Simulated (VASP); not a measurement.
Input of a VASP 6.6.1 run:

INCAR

```
  PREC = Accurate
  ENCUT = 520
  EDIFF = 1E-6
  ISMEAR = 0
  SIGMA = 0.02
  LREAL = False
  LASPH = True
  NELM = 100
  ALGO = Normal
  ISIF = 2
  LWAVE = False
  LCHARG = False
  GGA = PE
  IVDW = 12
  NBANDS = 27
```

Contents of KPOINTS:

```
Automatic mesh
0
Gamma
  12 12 12
```

POSCAR

```
InSe
1.0
    1.9866318922      1.1469824577      8.0568625289
   -1.9866318922      1.1469824577      8.0568625289
    0.0000000000     -2.2939649155      8.0568625289
In Se
2 2
Direct
   -0.0013646323     -0.0013646323     -0.0013646323
    0.1127950694      0.1127950694      0.1127950694
    0.6114505242      0.6114505242      0.6114505242
    0.8331190388      0.8331190388      0.8331190388
```

Potentials or basis: VASP PAW PBE potentials, release 64 (In_d, Se).

Launch:

```console
$ cat potpaw_PBE.64/In_d/POTCAR potpaw_PBE.64/Se/POTCAR > POTCAR
$ mpirun -np 1 vasp_std > vasp.out
```

(1) Predict the dispersion energy per atom.

(2) What does it give for the pressure?

(3) Predict the band gap on the k mesh.

(4) Estimate the largest force.

## Answers

(1) -0.321 eV.

(2) 2.1 GPa.

(3) 0.39 eV.

(4) 0.023 eV/Å.

Caveat: spin-orbit coupling is left out, which moves the levels of the heavy elements.

Cost: the PBE+D3(BJ) single point behind this (4 atoms in its input) took 16 min on one MPI rank of Intel Xeon 6975P-C (Granite Rapids). The host was shared with other jobs, which can slow a run.
